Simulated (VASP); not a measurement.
# Hf6SiO16 (a cell with a defect) in VASP: a series of runs

Runs on Hf6SiO16 (a cell with a defect). Level: PBE. Tasks: single point.

Program: VASP 6.6.1. These are calculated values, not measurements. Logs are shortened: lines on timing, memory, paths and dates and some standing lists are left out, and cuts for length are marked.

## Step 1: The cell of the first run

The cell holds a defect, 23 atoms: a = 7.471 Å, b = 6.784 Å, c = 7.336 Å, α = 63.75°, β = 65.72°, γ = 61.72°.

## Step 2: Single point, PBE

INCAR reads:

```
PREC = Accurate
ENCUT = 520
EDIFF = 1E-6
ISMEAR = -1
SIGMA = 0.01
LREAL = F
LASPH = T
NELM = 120
ALGO = Normal
ISIF = 2
LWAVE = F
LCHARG = F
GGA = PE
NELECT = 164.0
NBANDS = 97
GGA_COMPAT = F
```

KPOINTS reads:

```
regular mesh
0
Gamma
  1 1 1
```

POSCAR reads:

```
Hf6SiO16
1.0
   -0.8929106200      5.2124939800      5.2775973300
    4.2687115500      0.0000000000      5.2725637200
    5.1616221700      5.2124939800     -0.0050336100
Hf Si O
6 1 16
Direct
    0.4369666666      0.2619455971      0.0079395547
    0.9078704209      0.7419498849      0.5194192851
   -0.0015170613      0.7556376987      0.9592472802
    0.1078694110      0.1674776057      0.4882506060
    0.5404617904      0.7283139219      0.9641715061
    0.9650697132      0.2104603742      0.0556411059
    0.3887687148      0.5778831224      0.5243387187
    0.1965027293      0.7883574777      0.6343985661
    0.6500509076      0.3489066991      0.0557726414
    0.0947672091      0.3950276153      0.0996188188
    0.6057592658      0.8277770220      0.6517347524
    0.2971061254      0.6418593399      0.9942691789
    0.9414572182      0.0768251819      0.3913230261
    0.3896820082      0.1203679042      0.3188905128
    0.8833049135      0.5842740137      0.8589501442
    0.2971056063      0.0431779000     -0.0051685785
    0.9242940617      0.4917421336      0.4481088662
    0.0293874362      0.1071621507      0.8024704070
    0.5154343924      0.6668889825      0.2854467244
    0.2316052868      0.4661547681      0.5388103751
    0.6912606757      0.9690999720      0.9289257518
    0.5373425814      0.4116408990      0.6831365260
    0.9014777289      0.8916088631      0.1974724132
```

Potentials or basis: VASP PAW PBE potentials, release 64 (Hf_pv, Si, O).

The run is started by

```bash
$ cat potpaw_PBE.64/Hf_pv/POTCAR potpaw_PBE.64/Si/POTCAR potpaw_PBE.64/O/POTCAR > POTCAR
$ mpirun -np 1 vasp_gam > vasp.out
```

OUTCAR:

```text
PREC = Accurate
   ENCUT = 520
   EDIFF = 1E-6
   ISMEAR = -1
   LREAL = F
   LASPH = T
   NELM = 120
   ISIF = 2
   GGA = PE
   NELECT = 164.0

 ion  position               nearest neighbor table
   1  0.437  0.262  0.008-  14 1.99  22 2.09  21 2.10   9 2.13  10 2.18  16 2.23  12 2.25   7 3.30
                             4 3.35   3 3.40   5 3.45   5 3.46   6 3.57
   2  0.908  0.742  0.519-  17 1.92  11 1.96  23 2.13  13 2.14  15 2.20  20 2.27   8 2.80   7 3.23
                             5 3.29   6 3.52   4 3.53   3 3.61   4 3.72   3 3.85
   3  0.998  0.756  0.959-  23 2.04  10 2.07  12 2.07  21 2.10  15 2.20   8 2.20  18 2.22   6 3.34
                             1 3.40   4 3.42   5 3.50   6 3.56   2 3.61   2 3.85
   4  0.108  0.167  0.488-  14 1.91  17 1.93  18 2.03  13 2.07   8 2.18  10 2.59  20 2.80   1 3.35
                             3 3.42   7 3.47   2 3.53   6 3.60   2 3.72
   5  0.540  0.728  0.964-  11 1.99  12 2.07  16 2.08  19 2.15   9 2.16  15 2.19  21 2.27   2 3.29
                             1 3.45   6 3.46   1 3.46   3 3.50
   6  0.965  0.210  0.056-  18 2.07   9 2.08  10 2.09  16 2.12  23 2.14  13 2.18  15 2.22   3 3.34
                             5 3.46   2 3.52   3 3.56   1 3.57   4 3.60
   7  0.389  0.578  0.524-  19 1.60  22 1.61  20 1.62   8 1.70   2 3.23   1 3.30   4 3.47
   8  0.197  0.788  0.634-   7 1.70   4 2.18   3 2.20   2 2.80
   9  0.650  0.349  0.056-   6 2.08   1 2.13   5 2.16
  10  0.095  0.395  0.100-   3 2.07   6 2.09   1 2.18   4 2.59
  11  0.606  0.828  0.652-   2 1.96   5 1.99
  12  0.297  0.642  0.994-   5 2.07   3 2.07   1 2.25
  13  0.941  0.077  0.391-   4 2.07   2 2.14   6 2.18
  14  0.390  0.120  0.319-   4 1.91   1 1.99
  15  0.883  0.584  0.859-   5 2.19   2 2.20   3 2.20   6 2.22
  16  0.297  0.043  0.995-   5 2.08   6 2.12   1 2.23
  17  0.924  0.492  0.448-   2 1.92   4 1.93
  18  0.029  0.107  0.802-   4 2.03   6 2.07   3 2.22
  19  0.515  0.667  0.285-   7 1.60   5 2.15
  20  0.232  0.466  0.539-   7 1.62   2 2.27   4 2.80
  21  0.691  0.969  0.929-   3 2.10   1 2.10   5 2.27
  22  0.537  0.412  0.683-   7 1.61   1 2.09
  23  0.901  0.892  0.197-   3 2.04   2 2.13   6 2.14

  LATTYP: Found a base centered monoclinic cell.
 ALAT       =    10.3232492488
 B/A-ratio  =     1.0098552993
 C/A-ratio  =     0.6571515129
 COS(beta)  =    -0.6284796796

  Lattice vectors:

 A1 = (  -5.1616221700,   5.2124939800,   0.0050336100)
 A2 = (  -5.1616221700,  -5.2124939800,   0.0050336100)
 A3 = (   4.2687115500,   0.0000000000,   5.2725637200)

Analysis of symmetry for initial positions (statically):
=====================================================================
 Subroutine PRICEL returns:
 Original cell was already a primitive cell.

 Routine SETGRP: Setting up the symmetry group for a
 base centered monoclinic supercell.

 Subroutine GETGRP returns: Found  1 space group operations
 (whereof  1 operations were pure point group operations)
 out of a pool of  4 trial point group operations.

The static configuration has the point symmetry C_1 .

Analysis of symmetry for dynamics (positions and initial velocities):
=====================================================================
 Subroutine PRICEL returns:
 Original cell was already a primitive cell.

 Routine SETGRP: Setting up the symmetry group for a
 base centered monoclinic supercell.

 Subroutine GETGRP returns: Found  1 space group operations
 (whereof  1 operations were pure point group operations)
 out of a pool of  4 trial point group operations.

The dynamic configuration has the point symmetry C_1 .

 Subroutine INISYM returns: Found  1 space group operations
 (whereof  1 operations are pure point group operations),
 and found     1 'primitive' translations

----------------------------------------------------------------------------------------

                                     Primitive cell

  volume of cell :     283.9399

  direct lattice vectors                    reciprocal lattice vectors
    -0.892910620  5.212493980  5.277597330    -0.096792351  0.095923372  0.078363895
     4.268711550  0.000000000  5.272563720     0.096977163 -0.095923372  0.111147536
     5.161622170  5.212493980 -0.005033610     0.096792351  0.095923372 -0.078363895

  length of vectors
     7.471306207  6.783938862  7.335697803     0.157197177  0.175953511  0.157197177

  position of ions in fractional coordinates (direct lattice)
     0.436966667  0.261945597  0.007939555
     0.907870421  0.741949885  0.519419285
     0.998482939  0.755637699  0.959247280
     0.107869411  0.167477606  0.488250606
     0.540461790  0.728313922  0.964171506
     0.965069713  0.210460374  0.055641106
[... 15 lines left out ...]
     0.537342581  0.411640899  0.683136526
     0.901477729  0.891608863  0.197472413

  ion indices of the primitive-cell ions
   primitive index   ion index
                 1           1
                 2           2
                 3           3
[... 43 lines left out ...]
   NGXF,Y,Z  is equivalent  to a cutoff of  24.92, 24.51, 25.38 a.u.
 SYSTEM =  unknown system
   PREC   = accura    normal or accurate (medium, high low for compatibility)
   ISTART =      0    job   : 0-new  1-cont  2-samecut
   ICHARG =      2    charge: 1-file 2-atom 10-const
   ISPIN  =      1    spin polarized calculation?
   LNONCOLLINEAR =      F non collinear calculations
   LSORBIT =      F    spin-orbit coupling
   LASPH  =      T    aspherical Exc in radial PAW
   ENCUT  =  520.0 eV  38.22 Ry    6.18 a.u.  13.89 12.61 13.64*2*pi/ulx,y,z
   NELM   =    120;   NELMIN=  2; NELMDL= -5     # of ELM steps
   EDIFF  = 0.1E-05   stopping-criterion for ELM
   LREAL  =      F    real-space projection
   EDIFFG = 0.1E-04   stopping-criterion for IOM
   NSW    =      0    number of steps for IOM
   IBRION =     -1    ionic relax: 0-MD 1-quasi-New 2-CG
   NFREE  =      0    steps in history (QN), initial steepest desc. (CG)
   ISIF   =      2    stress and relaxation
   ISYM   =      2    0-nonsym 1-usesym 2-fastsym
   POTIM  = 0.5000    time-step for ionic-motion
   TEBEG  =    0.0;   TEEND  =   0.0 temperature during run
   PSTRESS=    0.0 pullay stress
   NELECT =     164.0000    total number of electrons
   NUPDOWN=      -1.0000    fix difference up-down
   EMIN   =  10.00;   EMAX   =-10.00  energy-range for DOS
   EFERMI =   0.00;   METHOD = LEGACY
   ISMEAR =    -1;   SIGMA  =   0.01  broadening in eV -4-tet -1-fermi 0-gaus
   EFERMI_NEDOS =   21; number of points for ismear=-14 and -15
   IALGO  =     38    algorithm
   IMIX   =      4    mixing-type and parameters
     AMIX     =   0.40;   BMIX     =  1.00
     AMIX_MAG =   1.60;   BMIX_MAG =  1.00
  volume/ion in A,a.u.               =      12.35        83.31
  Fermi-wavevector in a.u.,A,eV,Ry     =   1.363371  2.576397 25.290237  1.858780
  Thomas-Fermi vector in A             =   2.489780
   LORBIT       =      0    0 simple, 1 ext, 2 COOP (PROOUT), +10 PAW based schemes
   GGA     = PE    functional components
   LHFCALC =     F    Hartree Fock is set to
   AEXX    =    0.0000 exact exchange contribution
   IVDW    =     0    specifies the selected vdW correction
   LEPSILON=     F    determine dielectric tensor
   LRPA    =     F    only Hartree local field effects (RPA)
 non-spin polarized calculation
  energy-cutoff  :      520.00
  volume of cell :      283.94
 maximum number of plane-waves:      3825
 NGX is ok and might be reduce to    54
   NGX = 27   NGY = 25   NGZ = 27

 number of electron     163.9999989 magnetization

 Free energy of the ion-electron system (eV)
  ---------------------------------------------------
  ext. energy  EPLUGINS =         0.00000000
  ---------------------------------------------------
  free energy    TOTEN  =      -200.53157585 eV

  energy without entropy =     -200.53157585  energy(sigma->0) =     -200.53157585

 E-fermi :   2.4427     XC(G=0): -10.7939

 val. band max:        2.1910454678   @ k =   0.0000   0.0000   0.0000
 cond. band min:       6.5665609787   @ k =   0.0000   0.0000   0.0000
 fundamental gap:      4.3755155109
 Fermi energy:         2.4427146423

 k-point     1 :       0.0000    0.0000    0.0000
  band No.  band energies     occupation
      1     -27.7239      2.00000
      2     -27.6514      2.00000
      3     -27.5269      2.00000
      4     -27.5126      2.00000
      5     -27.4528      2.00000
      6     -27.3957      2.00000
[... 86 lines left out ...]
     93       8.2106      0.00000
     94       8.2780      0.00000
 [bands above 94 left out]

------------------------ aborting loop because EDIFF is reached ----------------------------------------

  FORCE on cell =-STRESS in cart. coord.  units (eV):
  Direction    XX          YY          ZZ          XY          YZ          ZX
  --------------------------------------------------------------------------------------
  -------------------------------------------------------------------------------------
  Total       37.4858874     40.4233327     36.9843219     -0.6926683     -2.0452180      3.2910685
  in kB      211.5202813    228.0952994    208.6901154     -3.9084949    -11.5404788     18.5703951
  external PRESSURE =     216.1018987 kB  Pullay stress =       0.0000000 kB

 VOLUME and BASIS-vectors are now :
 -----------------------------------------------------------------------------
  energy-cutoff  :      520.00
  volume of cell :      283.94
      direct lattice vectors                 reciprocal lattice vectors
    -0.892910620  5.212493980  5.277597330    -0.096792351  0.095923372  0.078363895
     4.268711550  0.000000000  5.272563720     0.096977163 -0.095923372  0.111147536
     5.161622170  5.212493980 -0.005033610     0.096792351  0.095923372 -0.078363895

 POSITION                                       TOTAL-FORCE (eV/Angst)
 -----------------------------------------------------------------------------------
      0.76898      2.31907      3.68722         0.065545      0.248635      0.050848
      5.03757      7.43974      8.70074        -0.029553     -0.105634      0.044720
      7.28532     10.20466      9.24891        -0.075637      0.156763      0.199717
      3.13876      3.10727      1.44987         0.094754     -0.513518     -0.183148
      7.60307      7.84289      6.68757         0.048857      0.252285      0.041220
      0.32387      5.32045      6.20263        -0.141665      0.118922      0.164255
[... 15 lines left out ...]
      4.80347      6.36174      5.00284         0.246918     -0.211197     -0.755747
      4.02036      5.72827      9.45771        -0.165109      0.171667      0.206231
 -----------------------------------------------------------------------------------
    total drift:                               -0.000317      0.000315     -0.000840

  FREE ENERGIE OF THE ION-ELECTRON SYSTEM (eV)
  ---------------------------------------------------
  free  energy   TOTEN  =      -200.5315758491 eV

  energy  without entropy=     -200.5315758491  energy(sigma->0) =     -200.53157585
```

It took 58 s on 1 thread of Intel Xeon (Emerald Rapids), shared host; peak memory 0.39 GiB.

What came out:

```yaml
Free_energy: -200.5316 eV
Largest_force: 0.823 eV/Å
```

Forces in eV/Å, atoms in the order of the input:
```
Hf   0.066  0.249  0.051
Hf  -0.030 -0.106  0.045
Hf  -0.076  0.157  0.200
Hf   0.095 -0.514 -0.183
Hf   0.049  0.252  0.041
Hf  -0.142  0.119  0.164
Si  -0.147 -0.064 -0.471
O    0.219 -0.223  0.019
O   -0.160  0.112  0.133
O    0.054  0.132  0.145
O    0.219  0.010  0.595
O   -0.173  0.111  0.187
O   -0.184  0.054  0.238
O   -0.002 -0.081 -0.079
O    0.070  0.087  0.085
O    0.017  0.192  0.019
O    0.376 -0.109 -0.268
O   -0.106  0.081  0.106
O   -0.191 -0.002 -0.240
O   -0.085 -0.647 -0.208
O    0.049  0.226 -0.030
O    0.247 -0.211 -0.756
O   -0.165  0.172  0.206
```

Caveat: the k points lie up to 1.11 Å⁻¹ apart, too coarse for converged energies, forces and pressures; the cell carries a net charge on a neutralising background, which shifts energy and pressure; the cell is charged against a uniform background, so pressure and absolute levels hang on convention; spin-orbit coupling is left out, which moves the levels of the heavy elements.

## Step 3: Single point, PBE

INCAR reads:

```
SYSTEM = Hf6SiO16
PREC = Accurate
ENCUT = 520
EDIFF = 1E-6
ISMEAR = -1
SIGMA = 0.01
LREAL = .False.
LASPH = .True.
NELM = 120
ALGO = Normal
ISIF = 2
LWAVE = .False.
LCHARG = .False.
GGA = PE
NELECT = 164.0
NBANDS = 97
GGA_COMPAT = .False.
```

KPOINTS reads:

```
Automatic mesh
0
Gamma
  1 1 1
  0 0 0
```

POSCAR reads:

```
Hf6SiO16
1.0
   -0.8929106200      5.2124939800      5.2775973300
    4.2687115500      0.0000000000      5.2725637200
    5.1616221700      5.2124939800     -0.0050336100
Hf Si O
6 1 16
Direct
    0.4108105268      0.2790137709     -0.0082594624
    0.8756487312      0.7944333139      0.5210325940
   -0.0358222495      0.7777301475      0.9379652578
    0.2483373562      0.1609172271      0.5622011339
    0.5093455870      0.7293692358      0.9710091203
    0.9230642029      0.2348089519      0.0614535769
    0.6009650905      0.4016135280      0.4751409005
    0.0726487335      0.8299487849      0.6195583009
    0.6046223113      0.3509476220      0.0772397712
    0.0782708677      0.4204738397      0.0632220535
    0.5522972522      0.8854426598      0.6433449919
    0.2836680326      0.6621348702      0.9430499309
    0.8064509615      0.1796844838      0.3948123922
    0.3657937801      0.1048780243      0.2978664587
    0.8385816481      0.5850064779      0.8487344493
    0.2610053682      0.0220214331      0.0360861979
    1.0345135828      0.4795301797      0.4751163621
    0.0108818058      0.1082596579      0.8196371390
    0.5958730055      0.6189162561      0.2582998755
    0.3836153361      0.3471007815      0.5668419726
    0.6563444217      0.9837280309      0.9147100546
    0.6044359302      0.4317790926      0.6761011842
    0.8868694878      0.8905014977      0.2065972907
```

Potentials or basis: VASP PAW PBE potentials, release 64 (Hf_pv, Si, O).

The run is started by

```bash
$ cat potpaw_PBE.64/Hf_pv/POTCAR potpaw_PBE.64/Si/POTCAR potpaw_PBE.64/O/POTCAR > POTCAR
$ mpirun -np 1 vasp_gam > vasp.out
```

It took 61 s on 1 thread of Intel Xeon (Emerald Rapids), shared host; peak memory 0.39 GiB.

It converged, with:

| Property | Result |
| --- | --- |
| Free energy | -200.7307 eV |
| Largest force | 0.185 eV/Å |

Forces in eV/Å, atoms in the order of the input:
```
Hf   0.052  0.068 -0.015
Hf   0.033  0.004 -0.020
Hf  -0.021 -0.018  0.050
Hf   0.030  0.037  0.075
Hf  -0.051  0.003  0.022
Hf   0.009 -0.054 -0.048
Si  -0.007 -0.031 -0.043
O    0.059  0.005 -0.127
O   -0.008 -0.041  0.048
O   -0.075 -0.108  0.040
O    0.029  0.034 -0.030
O    0.013  0.019 -0.029
O   -0.172  0.024 -0.023
O    0.046 -0.084  0.076
O    0.071 -0.063 -0.035
O   -0.044 -0.030  0.017
O    0.003  0.125  0.085
O    0.022  0.056 -0.015
O   -0.083 -0.145  0.066
O   -0.051  0.052 -0.119
O    0.006  0.006 -0.038
O    0.123  0.136  0.029
O    0.015  0.004  0.034
```

Levels at points of the mesh, in eV from the Fermi level:
| k point | band 80 | band 81 | band 82 | band 83 | band 84 | band 85 |
| --- | --- | --- | --- | --- | --- | --- |
| (0.00, 0.00, 0.00) | -0.51 | -0.34 | -0.27 | 3.98 | 4.24 | 4.50 |

Caveat: the k points lie up to 1.11 Å⁻¹ apart, too coarse for converged energies, forces and pressures; the cell carries a net charge on a neutralising background, which shifts energy and pressure; the cell is charged against a uniform background, so pressure and absolute levels hang on convention; spin-orbit coupling is left out, which moves the levels of the heavy elements.

## Step 4: Single point, PBE

INCAR reads:

```
ALGO = Normal
EDIFF = 1E-6
ENCUT = 520
GGA = PE
GGA_COMPAT = F
ISIF = 2
ISMEAR = -1
LASPH = T
LCHARG = T
LELF = T
LREAL = F
LVHAR = T
LWAVE = F
NBANDS = 97
NELECT = 164.0
NELM = 120
PREC = Accurate
SIGMA = 0.01
```

KPOINTS reads:

```
k-points
0
Gamma
  1 1 1
```

POSCAR reads:

```
Hf6SiO16
1.0
   -0.8929106200      5.2124939800      5.2775973300
    4.2687115500      0.0000000000      5.2725637200
    5.1616221700      5.2124939800     -0.0050336100
Hf Si O
6 1 16
Direct
    0.4465620802      0.2586612555      0.0152561990
    0.9263789545      0.7740385311      0.5098872606
    0.0142506266      0.7696268386      0.9370245248
    0.1074846180      0.2156254911      0.4801076194
    0.5523440754      0.7287145254      0.9598253449
    0.9797559967      0.2234611468      0.0480307059
    0.6491295354      0.4163192877      0.4736709940
    0.0852410997      0.8681552193      0.6116709761
    0.6703202306      0.3424188061      0.0290513206
    0.1004514299      0.4060516051      0.1249917082
    0.6234695305      0.8714215664      0.6531823037
    0.3304892898      0.6469815393      0.9368595120
    0.8383498743      0.1829402496      0.3848492362
    0.3973591551      0.0976957968      0.3238092558
    0.9057711742      0.5745157088      0.8590680822
    0.2962511116      0.0163343074      0.0448489466
    0.8026012609      0.4886345116      0.5182900488
    0.0693637476      0.1116147391      0.7967945668
    0.5662646860      0.6047124931      0.2720010303
    0.1612618101      0.4818948447      0.4680881734
    0.7035128800      0.9665835599      0.9474526718
    0.4752619181      0.3577942523      0.6867881530
    0.9387365020      0.8814426205      0.1974008293
```

The run is started by

```bash
$ cat potpaw_PBE.64/Hf_pv/POTCAR potpaw_PBE.64/Si/POTCAR potpaw_PBE.64/O/POTCAR > POTCAR
$ mpirun -np 1 vasp_gam > vasp.out
```

Run time: 80 s. Hardware: 1 thread of Intel Xeon 8481C, shared host; peak memory 0.39 GiB.

The run converged. Its results:

| Property | Result |
| --- | --- |
| Free energy | -201.7065 eV |
| Largest force | 0.217 eV/Å |

Forces on the atoms (eV/Å):
```
Hf  -0.007  0.039 -0.031
Hf  -0.017  0.032 -0.037
Hf   0.001 -0.030  0.048
Hf   0.060  0.043  0.060
Hf  -0.007  0.024  0.016
Hf  -0.038 -0.052 -0.025
Si  -0.014 -0.005 -0.005
O    0.083 -0.042 -0.038
O    0.001 -0.010  0.027
O   -0.059 -0.009  0.011
O   -0.012  0.144 -0.008
O    0.013  0.011 -0.041
O   -0.137  0.027  0.023
O    0.043 -0.162  0.018
O    0.055  0.022 -0.011
O    0.005 -0.037  0.032
O   -0.063  0.125  0.082
O    0.027 -0.024 -0.031
O   -0.099 -0.184  0.056
O    0.043 -0.099 -0.093
O   -0.006  0.036 -0.017
O    0.130  0.118 -0.084
O   -0.001  0.030  0.046
```

Levels at points of the mesh, in eV from the Fermi level:
| k point | band 79 | band 80 | band 81 | band 82 | band 83 | band 84 | band 85 | band 86 |
| --- | --- | --- | --- | --- | --- | --- | --- | --- |
| (0.00, 0.00, 0.00) | -0.62 | -0.52 | -0.39 | -0.26 | 4.03 | 4.32 | 4.51 | 4.74 |

Caveat: the k points lie up to 1.11 Å⁻¹ apart, too coarse for converged energies, forces and pressures; the cell carries a net charge on a neutralising background, which shifts energy and pressure; the cell is charged against a uniform background, so pressure and absolute levels hang on convention; spin-orbit coupling is left out, which moves the levels of the heavy elements.
